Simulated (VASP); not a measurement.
# Nb (I4_1/amd) in VASP: notebook

Nb is run at these levels: PBE; tasks: single point.

Everything below comes from runs of VASP 6.6.1. Logs are shortened: lines on timing, memory, paths and dates and some standing lists are left out, and cuts for length are marked.

## (1) The cell of the first run

Symmetry: I4_1/amd, No. 141, tetragonal system. The conventional cell has a = 4.585 Å, b = 4.585 Å, c = 2.556 Å, α = 90.00°, β = 90.00°, γ = 90.00°. Nb (site symmetry -4m2) has 10 Nb at 2.38 to 2.99 Å within 3.1 Å.

## (2) Single point, PBE

INCAR reads:

```
SYSTEM = Nb
ALGO     = Normal         ! electronic algorithm
EDIFF    = 1E-7           ! SCF threshold, eV
ENCUT    = 520            ! plane-wave cutoff, eV
GGA      = PE             ! functional
ISIF     = 2              ! what is computed and relaxed
ISMEAR   = -1             ! smearing method
LASPH    = .TRUE.         ! aspherical terms in the spheres
LCHARG   = .FALSE.        ! write CHGCAR
LREAL    = .FALSE.        ! projectors in reciprocal space
LWAVE    = .FALSE.        ! write WAVECAR
NBANDS   = 20             ! bands
NELM     = 100            ! most SCF steps
PREC     = Accurate       ! precision mode
SIGMA    = 0.1            ! smearing width, eV
```

KPOINTS reads:

```
k-points
0
G
  15 15 15
  0 0 0
```

POSCAR reads:

```
Nb
1.0
   -2.2925122344      2.2925122344      1.2780088233
    2.2925122344     -2.2925122344      1.2780088233
    2.2925122344      2.2925122344     -1.2780088233
Nb
2
Direct
   -0.3750000000     -0.1250000000     -0.2500000000
    0.3750000000      0.1250000000      0.2500000000
```

Potentials or basis: VASP PAW PBE potentials, release 64 (Nb_sv).

On the command line:

```console
cat potpaw_PBE.64/Nb_sv/POTCAR > POTCAR
mpirun -np 1 vasp_std > vasp.out
```

OUTCAR:

```text
SYSTEM = Nb
   EDIFF = 1E-7
   ENCUT = 520
   GGA = PE
   ISIF = 2
   ISMEAR = -1
   LASPH = .TRUE.
   LREAL = .FALSE.
   NELM = 100
   PREC = Accurate

 ion  position               nearest neighbor table
   1  0.625  0.875  0.750-   2 2.38   2 2.38   2 2.38   2 2.38   2 2.99   2 2.99   2 2.99   2 2.99

   2  0.375  0.125  0.250-   1 2.38   1 2.38   1 2.38   1 2.38   1 2.99   1 2.99   1 2.99   1 2.99

  LATTYP: Found a body centered tetragonal cell.
 ALAT       =     4.5850244688
 C/A-ratio  =     0.5574708846

  Lattice vectors:

 A1 = (  -2.2925122344,   2.2925122344,   1.2780088233)
 A2 = (   2.2925122344,  -2.2925122344,   1.2780088233)
 A3 = (   2.2925122344,   2.2925122344,  -1.2780088233)

Analysis of symmetry for initial positions (statically):
=====================================================================
 Subroutine PRICEL returns:
 Original cell was already a primitive cell.

 Routine SETGRP: Setting up the symmetry group for a
 body centered tetragonal supercell.

 Subroutine GETGRP returns: Found 16 space group operations
 (whereof  4 operations were pure point group operations)
 out of a pool of 16 trial point group operations.

The static configuration has the point symmetry C_2h.
 The point group associated with its full space group is D_4h.

Analysis of symmetry for dynamics (positions and initial velocities):
=====================================================================
 Subroutine PRICEL returns:
 Original cell was already a primitive cell.

 Routine SETGRP: Setting up the symmetry group for a
 body centered tetragonal supercell.

 Subroutine GETGRP returns: Found 16 space group operations
 (whereof  4 operations were pure point group operations)
 out of a pool of 16 trial point group operations.

The dynamic configuration has the point symmetry C_2h.
 The point group associated with its full space group is D_4h.

 Subroutine INISYM returns: Found 16 space group operations
 (whereof  4 operations are pure point group operations),
 and found     1 'primitive' translations

----------------------------------------------------------------------------------------

                                     Primitive cell

  volume of cell :      26.8669

  direct lattice vectors                    reciprocal lattice vectors
    -2.292512234  2.292512234  1.278008823     0.000000000  0.218101344  0.391233606
     2.292512234 -2.292512234  1.278008823     0.218101344  0.000000000  0.391233606
     2.292512234  2.292512234 -1.278008823     0.218101344  0.218101344  0.000000000

  length of vectors
     3.484900464  3.484900464  3.484900464     0.447919558  0.447919558  0.308441879

  position of ions in fractional coordinates (direct lattice)
     0.625000000  0.875000000  0.750000000
     0.375000000  0.125000000  0.250000000

  ion indices of the primitive-cell ions
   primitive index   ion index
                 1           1
                 2           2

----------------------------------------------------------------------------------------

 KPOINTS: k-points

Automatic generation of k-mesh.
 Grid dimensions read from file:
 generate k-points for:   15   15   15

 Generating k-lattice:

  Cartesian coordinates                     Fractional coordinates (reciprocal lattice)
     0.000000000  0.014540090  0.026082240     0.066666667  0.000000000 -0.000000000
     0.014540090  0.000000000  0.026082240     0.000000000  0.066666667 -0.000000000
     0.014540090  0.014540090  0.000000000     0.000000000  0.000000000  0.066666667

  Length of vectors
     0.029861304  0.029861304  0.020562792

  Shift w.r.t. Gamma in fractional coordinates (k-lattice)
     0.000000000  0.000000000  0.000000000

 Subroutine IBZKPT returns following result:
 ===========================================

 Found    288 irreducible k-points:

 Following reciprocal coordinates:
            Coordinates               Weight
  0.000000  0.000000  0.000000      1.000000
  0.066667  0.000000 -0.000000      8.000000
  0.133333  0.000000 -0.000000      8.000000
  0.200000  0.000000 -0.000000      8.000000
  0.266667  0.000000 -0.000000      8.000000
  0.333333  0.000000  0.000000      8.000000
[... 16 lines left out ...]
  0.133333  0.133333  0.000000      8.000000
  0.200000  0.133333 -0.000000     16.000000
 [... further k-points ...]
   k-points           NKPTS =    288   k-points in BZ     NKDIM =    288   number of bands    NBANDS=     20
   number of dos      NEDOS =    301   number of ions     NIONS =      2
   total plane-waves  NPLWV =  21952
   dimension x,y,z NGX =    28 NGY =   28 NGZ =   28
   dimension x,y,z NGXF=    56 NGYF=   56 NGZF=   56
   ions per type =               2
   NGX,Y,Z   is equivalent  to a cutoff of  13.36, 13.36, 13.36 a.u.
   NGXF,Y,Z  is equivalent  to a cutoff of  26.71, 26.71, 26.71 a.u.
 SYSTEM =  Nb
   PREC   = accura    normal or accurate (medium, high low for compatibility)
   ISTART =      0    job   : 0-new  1-cont  2-samecut
   ICHARG =      2    charge: 1-file 2-atom 10-const
   ISPIN  =      1    spin polarized calculation?
   LNONCOLLINEAR =      F non collinear calculations
   LSORBIT =      F    spin-orbit coupling
   LASPH  =      T    aspherical Exc in radial PAW
   ENCUT  =  520.0 eV  38.22 Ry    6.18 a.u.   6.48  6.48  6.48*2*pi/ulx,y,z
   NELM   =    100;   NELMIN=  2; NELMDL= -5     # of ELM steps
   EDIFF  = 0.1E-06   stopping-criterion for ELM
   LREAL  =      F    real-space projection
   EDIFFG = 0.1E-05   stopping-criterion for IOM
   NSW    =      0    number of steps for IOM
   IBRION =     -1    ionic relax: 0-MD 1-quasi-New 2-CG
   NFREE  =      0    steps in history (QN), initial steepest desc. (CG)
   ISIF   =      2    stress and relaxation
   ISYM   =      2    0-nonsym 1-usesym 2-fastsym
   POTIM  = 0.5000    time-step for ionic-motion
   TEBEG  =    0.0;   TEEND  =   0.0 temperature during run
   PSTRESS=    0.0 pullay stress
   NELECT =      26.0000    total number of electrons
   NUPDOWN=      -1.0000    fix difference up-down
   EMIN   =  10.00;   EMAX   =-10.00  energy-range for DOS
   EFERMI =   0.00;   METHOD = LEGACY
   ISMEAR =    -1;   SIGMA  =   0.10  broadening in eV -4-tet -1-fermi 0-gaus
   EFERMI_NEDOS =   21; number of points for ismear=-14 and -15
   IALGO  =     38    algorithm
   IMIX   =      4    mixing-type and parameters
     AMIX     =   0.40;   BMIX     =  1.00
     AMIX_MAG =   1.60;   BMIX_MAG =  1.00
  volume/ion in A,a.u.               =      13.43        90.65
  Fermi-wavevector in a.u.,A,eV,Ry     =   1.619298  3.060030 35.676209  2.622127
  Thomas-Fermi vector in A             =   2.713422
   LORBIT       =      0    0 simple, 1 ext, 2 COOP (PROOUT), +10 PAW based schemes
   GGA     = PE    functional components
   LHFCALC =     F    Hartree Fock is set to
   AEXX    =    0.0000 exact exchange contribution
   IVDW    =     0    specifies the selected vdW correction
   LEPSILON=     F    determine dielectric tensor
   LRPA    =     F    only Hartree local field effects (RPA)
 non-spin polarized calculation
  energy-cutoff  :      520.00
  volume of cell :       26.87
 maximum number of plane-waves:       745
 NGX is ok and might be reduce to    28

 number of electron      26.0000000 magnetization

 Free energy of the ion-electron system (eV)
  ---------------------------------------------------
  ext. energy  EPLUGINS =         0.00000000
  ---------------------------------------------------
  free energy    TOTEN  =       -16.55477207 eV

  energy without entropy =      -16.51299035  energy(sigma->0) =      -16.53388121

 E-fermi :  16.4052     XC(G=0): -14.0282

 val. band max:       16.4024088678   @ k =  -0.0667   0.3333   0.0667
 cond. band min:      16.4081440661   @ k =  -0.3333  -0.4667   0.3333
 fundamental gap:      0.0057351983
 Fermi energy:        16.4052480966

 k-point     1 :       0.0000    0.0000    0.0000
  band No.  band energies     occupation
      1     -38.9233      2.00000
      2     -37.3945      2.00000
      3     -15.9956      2.00000
      4     -15.9956      2.00000
      5     -13.0969      2.00000
      6     -13.0502      2.00000
[... 12 lines left out ...]
     19      26.3126      0.00000
     20      26.4248      0.00000

 k-point     2 :       0.0667    0.0000   -0.0000
  band No.  band energies     occupation
      1     -38.8942      2.00000
      2     -37.3944      2.00000
      3     -15.9872      2.00000
      4     -15.9445      2.00000
      5     -13.2231      2.00000
      6     -13.1758      2.00000
[... 12 lines left out ...]
     19      25.3964      0.00000
     20      26.6681      0.00000

 k-point     3 :       0.1333    0.0000   -0.0000
  band No.  band energies     occupation
      1     -38.8106      2.00000
      2     -37.3950      2.00000
      3     -15.9632      2.00000
      4     -15.8021      2.00000
      5     -13.5798      2.00000
      6     -13.4953      2.00000
[... 12 lines left out ...]
     19      24.9436      0.00000
     20      27.6443      0.00000

 k-point     4 :       0.2000    0.0000   -0.0000
  band No.  band energies     occupation
      1     -38.6821      2.00000
      2     -37.3989      2.00000
      3     -15.9266      2.00000
      4     -15.6061      2.00000
      5     -14.0974      2.00000
      6     -13.8951      2.00000
[... 12 lines left out ...]
     19      24.8879      0.00000
     20      29.2544      0.00000

 k-point     5 :       0.2667    0.0000   -0.0000
  band No.  band energies     occupation
      1     -38.5252      2.00000
      2     -37.4097      2.00000
      3     -15.8826      2.00000
      4     -15.4525      2.00000
      5     -14.6395      2.00000
      6     -14.2576      2.00000
[... 12 lines left out ...]
     19      24.7115      0.00000
     20      30.3643      0.00000

 k-point     6 :       0.3333    0.0000    0.0000
  band No.  band energies     occupation
      1     -38.3615      2.00000
      2     -37.4300      2.00000
      3     -15.8386      2.00000
      4     -15.5423      2.00000
      5     -15.0599      2.00000
      6     -14.3905      2.00000
[... 12 lines left out ...]
     19      24.3676      0.00000
     20      29.7408      0.00000

 k-point     7 :       0.4000    0.0000    0.0000
  band No.  band energies     occupation
      1     -38.2192      2.00000
      2     -37.4580      2.00000
      3     -15.8209      2.00000
      4     -15.8027      2.00000
      5     -15.3333      2.00000
      6     -14.2737      2.00000
[... 12 lines left out ...]
     19      24.0254      0.00000
     20      28.8310      0.00000
[... 277 lines left out ...]
 k-point    20 :      -0.2000    0.0667    0.0000
  band No.  band energies     occupation
      1     -38.7660      2.00000
      2     -37.4439      2.00000
      3     -15.9695      2.00000
      4     -15.6541      2.00000
      5     -13.6943      2.00000
      6     -13.4821      2.00000
[... 12 lines left out ...]
     19      24.3018      0.00000
     20      27.2305      0.00000

 k-point    21 :      -0.1333    0.0667    0.0000
  band No.  band energies     occupation
      1     -38.8632      2.00000
      2     -37.4289      2.00000
      3     -15.9789      2.00000
      4     -15.8524      2.00000
      5     -13.3144      2.00000
      6     -13.1714      2.00000
[... 12 lines left out ...]
     19      24.2413      0.00000
     20      26.3190      0.00000

 k-point    22 :      -0.0667    0.0667    0.0000
  band No.  band energies     occupation
      1     -38.9075      2.00000
      2     -37.4121      2.00000
      3     -15.9706      2.00000
      4     -15.9694      2.00000
      5     -13.1469      2.00000
      6     -13.0468      2.00000
[... 12 lines left out ...]
     19      24.8950      0.00000
     20      26.2081      0.00000

 k-point    23 :       0.1333    0.1333    0.0000
  band No.  band energies     occupation
      1     -38.5750      2.00000
      2     -37.3564      2.00000
      3     -15.7466      2.00000
      4     -15.6953      2.00000
      5     -14.5159      2.00000
      6     -14.3877      2.00000
[... 12 lines left out ...]
     19      24.9719      0.00000
     20      30.3333      0.00000

 k-point    24 :       0.2000    0.1333   -0.0000
  band No.  band energies     occupation
      1     -38.4234      2.00000
      2     -37.3651      2.00000
      3     -15.7842      2.00000
      4     -15.5921      2.00000
      5     -14.8985      2.00000
      6     -14.7510      2.00000
[... 12 lines left out ...]
     19      24.8529      0.00000
     20      29.9191      0.00000

 [... further k-points ...]

------------------------ aborting loop because EDIFF is reached ----------------------------------------

  FORCE on cell =-STRESS in cart. coord.  units (eV):
  Direction    XX          YY          ZZ          XY          YZ          ZX
  --------------------------------------------------------------------------------------
  -------------------------------------------------------------------------------------
  Total       16.9395225     16.9395225     16.9037553      0.0000000      0.0000000      0.0000000
  in kB     1010.1702594   1010.1702594   1008.0373232      0.0000000      0.0000000      0.0000000
  external PRESSURE =    1009.4592807 kB  Pullay stress =       0.0000000 kB

 VOLUME and BASIS-vectors are now :
 -----------------------------------------------------------------------------
  energy-cutoff  :      520.00
  volume of cell :       26.87
      direct lattice vectors                 reciprocal lattice vectors
    -2.292512234  2.292512234  1.278008823     0.000000000  0.218101344  0.391233606
     2.292512234 -2.292512234  1.278008823     0.218101344  0.000000000  0.391233606
     2.292512234  2.292512234 -1.278008823     0.218101344  0.218101344  0.000000000

 POSITION                                       TOTAL-FORCE (eV/Angst)
 -----------------------------------------------------------------------------------
      2.29251      1.14626      0.95851        -0.000000     -0.000000      0.000000
      0.00000      1.14626      0.31950         0.000000      0.000000     -0.000000
 -----------------------------------------------------------------------------------
    total drift:                               -0.000000      0.000000     -0.000000

  FREE ENERGIE OF THE ION-ELECTRON SYSTEM (eV)
  ---------------------------------------------------
  free  energy   TOTEN  =       -16.5547720745 eV

  energy  without entropy=      -16.5129903542  energy(sigma->0) =      -16.53388121
```

It took 2 min on 1 thread of Intel Xeon Platinum 8488C (Sapphire Rapids), shared host; peak memory 0.25 GiB.

What came out:

```
Free energy            : -16.5548 eV
Pressure               : 100.9 GPa
Band gap on the k mesh : zero (bands 13 and 14 overlap by 1.84 eV)
```

Caveat: the cell stands under pressure.

(Part 1 of 2 ends here.)
